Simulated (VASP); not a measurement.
# Na (P6_3/mmc) in VASP: further runs, part 2 of 2

VASP 6.6.1.

**4. Single point, PBE (40.03 Å³/atom)**

This run uses another cell than the first one, of 40.03 Å³/atom.

Contents of INCAR:

```
SYSTEM = Na
PREC = Accurate
ENCUT = 520
EDIFF = 1E-6
ISMEAR = -1
SIGMA = 0.1
LREAL = .FALSE.
LASPH = .TRUE.
NELM = 60
ALGO = Normal
ISIF = 2
LWAVE = .FALSE.
LCHARG = .TRUE.
GGA = PE
LELF = .TRUE.
LVHAR = .TRUE.
NBANDS = 22
```

Contents of KPOINTS:

```
Automatic mesh
0
G
  11 11 3
  0 0 0
```

Contents of POSCAR:

```
Na
1.0
    3.8467218843      0.0000000000      0.0000000000
   -1.9233609422      3.3313588731      0.0000000000
    0.0000000000      0.0000000000     12.4962256958
Na
4
Direct
    0.0000000000      0.0000000000      1.0000000000
    0.0000000000      0.0000000000      0.5000000000
    0.3333333333      0.6666666667      0.2500000000
    0.6666666667      0.3333333333      0.7500000000
```

Potentials or basis: VASP PAW PBE potentials, release 64 (Na_pv).

Run with:

```bash
> cat potpaw_PBE.64/Na_pv/POTCAR > POTCAR
> mpirun -np 1 vasp_std > vasp.out
```

OUTCAR:

```text
SYSTEM = Na
   PREC = Accurate
   ENCUT = 520
   EDIFF = 1E-6
   ISMEAR = -1
   LREAL = .FALSE.
   LASPH = .TRUE.
   NELM = 60
   ISIF = 2
   GGA = PE

 ion  position               nearest neighbor table
   1  0.000  0.000  0.000-
   2  0.000  0.000  0.500-
   3  0.333  0.667  0.250-
   4  0.667  0.333  0.750-

  LATTYP: Found a hexagonal cell.
 ALAT       =     3.8467218843
 C/A-ratio  =     3.2485389045

  Lattice vectors:

 A1 = (   3.8467218843,   0.0000000000,   0.0000000000)
 A2 = (  -1.9233609422,   3.3313588731,   0.0000000000)
 A3 = (   0.0000000000,   0.0000000000,  12.4962256958)

Analysis of symmetry for initial positions (statically):
=====================================================================
 Subroutine PRICEL returns:
 Original cell was already a primitive cell.

 Routine SETGRP: Setting up the symmetry group for a
 hexagonal supercell.

[... 166 lines left out ...]
  ext. energy  EPLUGINS =         0.00000000
  ---------------------------------------------------
  free energy    TOTEN  =        -5.25274706 eV

  energy without entropy =       -5.17927570  energy(sigma->0) =       -5.21601138

 E-fermi :   0.1291     XC(G=0):  -6.3050

 val. band max:        0.0991164452   @ k =   0.2727   0.1818   0.0000
 cond. band min:       0.1292422841   @ k =   0.1818  -0.0000   0.3333
 fundamental gap:      0.0301258389
 Fermi energy:         0.1290719451

 k-point     1 :       0.0000    0.0000    0.0000
  band No.  band energies     occupation
      1     -24.8698      2.00000
      2     -24.8568      2.00000
      3     -24.8562      2.00000
      4     -24.8471      2.00000
      5     -24.8471      2.00000
      6     -24.8453      2.00000
[... 589 lines left out ...]
     21       6.2553      0.00000
     22       6.4013      0.00000

 [... further k-points ...]

------------------------ aborting loop because EDIFF is reached ----------------------------------------

  FORCE on cell =-STRESS in cart. coord.  units (eV):
  Direction    XX          YY          ZZ          XY          YZ          ZX
  --------------------------------------------------------------------------------------
  -------------------------------------------------------------------------------------
  Total       -0.5560436     -0.5560436     -0.3844265      0.0000000     -0.0000000     -0.0000000
  in kB       -5.5632471     -5.5632471     -3.8462089      0.0000000     -0.0000000     -0.0000000
  external PRESSURE =      -4.9909010 kB  Pullay stress =       0.0000000 kB

 VOLUME and BASIS-vectors are now :
 -----------------------------------------------------------------------------
  energy-cutoff  :      520.00
  volume of cell :      160.14
      direct lattice vectors                 reciprocal lattice vectors
     3.846721884  0.000000000  0.000000000     0.259961606  0.150088903  0.000000000
    -1.923360942  3.331358873  0.000000000     0.000000000  0.300177807  0.000000000
     0.000000000  0.000000000 12.496225696     0.000000000  0.000000000  0.080024163

 POSITION                                       TOTAL-FORCE (eV/Angst)
 -----------------------------------------------------------------------------------
      0.00000      0.00000      0.00000        -0.000000      0.000000     -0.000000
      0.00000      0.00000      6.24811        -0.000000      0.000000     -0.000000
     -0.00000      2.22091      3.12406         0.000000      0.000000     -0.000000
      1.92336      1.11045      9.37217         0.000000      0.000000      0.000000
 -----------------------------------------------------------------------------------
    total drift:                                0.000000      0.000000      0.000000

  FREE ENERGIE OF THE ION-ELECTRON SYSTEM (eV)
  ---------------------------------------------------
  free  energy   TOTEN  =        -5.2527470565 eV

  energy  without entropy=       -5.1792757004  energy(sigma->0) =       -5.21601138
```

OSZICAR:

```text
N       E                     dE             d eps       ncg     rms          rms(c)
DAV:   1     0.223774161461E+03    0.22377E+03   -0.15005E+04  1504   0.121E+03
DAV:   2     0.684326670639E+01   -0.21693E+03   -0.21281E+03  1450   0.340E+02
DAV:   3    -0.502422886655E+01   -0.11867E+02   -0.11758E+02  1740   0.103E+02
DAV:   4    -0.524904030408E+01   -0.22481E+00   -0.22384E+00  1552   0.136E+01
DAV:   5    -0.525438460756E+01   -0.53443E-02   -0.53441E-02  1690   0.234E+00    0.399E-01
DAV:   6    -0.525353126468E+01    0.85334E-03   -0.28941E-03  1852   0.555E-01    0.269E-01
DAV:   7    -0.525278830985E+01    0.74295E-03   -0.40336E-03  1906   0.598E-01    0.327E-02
DAV:   8    -0.525274779840E+01    0.40511E-04   -0.34668E-04  1732   0.285E-01    0.849E-03
DAV:   9    -0.525274558238E+01    0.22160E-05   -0.86527E-06  1596   0.424E-02    0.382E-03
DAV:  10    -0.525274713206E+01   -0.15497E-05   -0.74307E-07  1374   0.747E-03    0.396E-04
DAV:  11    -0.525274705650E+01    0.75559E-07   -0.46086E-08   878   0.364E-03
   1 F= -.52527471E+01 E0= -.52160114E+01  d E =-.734714E-01
```

Run time: 40 s. Hardware: 1 thread of Intel Xeon 6975P-C (Granite Rapids), shared host; peak memory 0.29 GiB.

Results:

| Quantity | Value |
| --- | --- |
| Free energy | -5.2527 eV |
| Pressure | -0.5 GPa |
| Band gap on the k mesh | zero (bands 14 and 15 overlap by 3.24 eV) |

Stress tensor (GPa, compression positive):
```
-0.56  0.00  0.00
 0.00 -0.56  0.00
 0.00  0.00 -0.38
```

Levels at points of the mesh, in eV from the Fermi level:
| k point | band 13 | band 14 | band 15 | band 16 | band 17 | band 18 |
| --- | --- | --- | --- | --- | --- | --- |
| (0.00, 0.00, 0.00) | -3.13 | -2.15 | -2.15 | 0.56 | 0.90 | 5.31 |

**5. Summary**

```csv
cell,gap on the mesh (eV),pressure (GPa)
"a = 3.749, b = 3.749, c = 12.180 Å, angles 90.0, 90.0, 120.0°, 4 atoms",none,0.0
"a = 3.799, b = 3.799, c = 12.340 Å, angles 90.0, 90.0, 120.0°, 4 atoms",none,-0.3
"a = 3.847, b = 3.847, c = 12.496 Å, angles 90.0, 90.0, 120.0°, 4 atoms",none,-0.5
```

Alike in all rows: task single point; level PBE; potentials or basis VASP PAW PBE potentials, release 64 (Na_pv); no spin polarisation; k mesh 11 × 11 × 3; cutoff (eV) 520; smearing fermi-dirac 0.1 eV.

Total energies depend on the potentials used, so only differences within one code and one set of settings carry meaning.

The gap in the log of VASP goes by the Fermi energy; the results here count the filled bands.